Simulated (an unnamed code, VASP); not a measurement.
## BeCd2Se3: VASP beside the unnamed code

The input INCAR:

```
ALGO     = Normal         # electronic algorithm
EDIFF    = 1E-7           # SCF threshold, eV
EDIFFG   = -0.04          # ionic threshold
ENCUT    = 600            # plane-wave cutoff, eV
GGA      = PE             # functional
IBRION   = 2              # ionic algorithm
ISIF     = 3              # what is computed and relaxed
ISMEAR   = 0              # smearing method
LASPH    = True           # aspherical terms in the spheres
LCHARG   = False          # write CHGCAR
LREAL    = False          # projectors in reciprocal space
LWAVE    = False          # write WAVECAR
NELM     = 80             # most SCF steps
NSW      = 90             # ionic steps
PREC     = Accurate       # precision mode
SIGMA    = 0.1            # smearing width, eV
```

KPOINTS

```
k-points
0
Gamma
  4 4 2
```

File POSCAR:

```
BeCd2Se3
1.0
    3.8874966100      0.0000000000      0.0000000000
    0.0000000000      3.8874966100      0.0000000000
    0.0000000000      0.0000000000      8.4467669900
Be Cd Se
1 2 3
Direct
    0.0000000000      0.0000000000      0.0000000000
    0.5000000000      0.0000000000      0.2626059900
    0.0000000000      0.5000000000      0.7373940100
    0.5000000000      0.0000000000      0.6250519800
    0.0000000000      0.5000000000      0.3749480200
    0.5000000000      0.5000000000      0.0000000000
```

Input for the unnamed code:

```yaml
crystal:
  lattice:
    - [3.88749661, 0.0, 0.0]
    - [0.0, 3.88749661, 0.0]
    - [0.0, 0.0, 8.44676699]
  atoms:
    - { symbol: Be, position: [0.0, 0.0, 0.0] }
    - { symbol: Cd, position: [0.5, 0.0, 0.26260599] }
    - { symbol: Cd, position: [0.0, 0.5, 0.73739401] }
    - { symbol: Se, position: [0.5, 0.0, 0.62505198] }
    - { symbol: Se, position: [0.0, 0.5, 0.37494802] }
    - { symbol: Se, position: [0.5, 0.5, 0.0] }
basis:
  ecutwfc: 420
kpoints:
  mp_grid: { grid: [4, 4, 2] }
hamiltonian:
  xc: pbe
scf:
  occupations: { method: gaussian, width: 0.1 }
  lower_state_search: "off"
output:
  forces: true
  stress: true
  eigenvalues: true
relax:
  adjacent_minimum: "off"
  f_tol: 0.04
  max_steps: 70
  cell: { stress_tol: 0.4 }
```

Change from the starting cell: species swapped into the Ti2CuSb3 type (P-4m2, No. 115).

Alike in both runs: task relaxation of cell and atoms; functional PBE; k mesh 4 × 4 × 2; occupations gaussian, width 0.1 eV; no spin polarisation.

|  | VASP | unnamed code |
| --- | --- | --- |
| version | VASP 6.6.1 | unnamed code |
| potentials or method | VASP PAW PBE potentials, release 64 (Be, Cd, Se), cutoff 600 eV | scalar-relativistic, plane waves, PAW |
| valence electrons in the cell | 44 | 90 |

The unnamed code gave:

```
gap on the k mesh at the Fermi level, each at its own relaxed structure (eV) : none
relaxed volume (Å³/atom)                                                     : 26.35
relaxed length of the cell vector where the two differ most in proportion (Å)              : 11.494
```

Q: What did VASP give for the same quantities?

A: gap on the k mesh at the Fermi level, each at its own relaxed structure (eV): none; relaxed volume (Å³/atom): 24.92; relaxed length of the cell vector where the two differ most in proportion (Å): 11.060.

A gap of «none» marks a metal or a gap that the smearing closes. VASP's potentials hold 44 valence electrons a cell and the unnamed code's 90, so a difference there can come from the potentials and not from the codes.

The k mesh is coarse, so the values compare programs but aren't converged. Noted on VASP's run: the volume moved by over 15 %.

Time and hardware:

- unnamed code: 80 s of wall time on 1 thread of an Intel Xeon 6975P-C (Granite Rapids), started by `dft run input.yaml --threads 1 --pin off --max-ram 2560MiB --backend cpu --events-out ev --progress --plain --runs-dir out`.

Each run was timed once on a host shared with other jobs, which can slow it. The unnamed code's time covers its whole relaxation, of 18 steps. The unnamed code was a development build. These times show the scale of the cost.
